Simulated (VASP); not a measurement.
Wanted: the native input for a VASP 6.6.1 run.

* Task: single point
* Functional: PBEsol
* Potentials or basis: VASP PAW PBE potentials, release 64 (Ti_sv, H)
* Cutoff: 520 eV
* k mesh: 18 × 18 × 18
* Occupations: gaussian, width 0.1 eV
* Spin: no spin polarisation
* Dipole correction: no
* Further INCAR settings: ALGO = Normal; EDIFF = 1e-06; NBANDS = 14

The structure of TiH2 lies in POSCAR:

```
TiH2
1.0
   -1.5655760245      1.5655760245      2.0018146443
    1.5655760245     -1.5655760245      2.0018146443
    1.5655760245      1.5655760245     -2.0018146443
Ti H
1 2
Direct
    0.0000000000      0.0000000000      0.0000000000
    0.7500000000      0.2500000000      0.5000000000
    0.2500000000      0.7500000000      0.5000000000
```

The input as run:

INCAR

```
SYSTEM = TiH2
ALGO     = Normal         ! electronic algorithm
EDIFF    = 1E-6           ! SCF threshold, eV
ENCUT    = 520            ! plane-wave cutoff, eV
GGA      = PS             ! functional
ISIF     = 2              ! what is computed and relaxed
ISMEAR   = 0              ! smearing method
LASPH    = .True.         ! aspherical terms in the spheres
LCHARG   = .False.        ! write CHGCAR
LREAL    = .False.        ! projectors in reciprocal space
LWAVE    = .False.        ! write WAVECAR
NBANDS   = 14             ! bands
NELM     = 80             ! most SCF steps
PREC     = Accurate       ! precision mode
SIGMA    = 0.1            ! smearing width, eV
```

KPOINTS

```
k-points
0
Gamma
  18 18 18
  0 0 0
```

Potentials or basis: VASP PAW PBE potentials, release 64 (Ti_sv, H).

Run with:

```bash
$ cat potpaw_PBE.64/Ti_sv/POTCAR potpaw_PBE.64/H/POTCAR > POTCAR
$ mpirun -np 1 vasp_std > vasp.out
```

It gave:

```yaml
Pressure: 10.4 GPa
Band_gap_on_the_k_mesh: zero (bands 7 and 8 overlap by 0.74 eV)
```

Caveat: the cell stands under pressure; the PAW data sets were made with another functional, which shifts forces and pressure a little.

Run time: 49 s on 1 thread of Intel(R) Xeon(R) Platinum 8559C (Emerald Rapids) (shared host), peak memory 0.25 GiB.
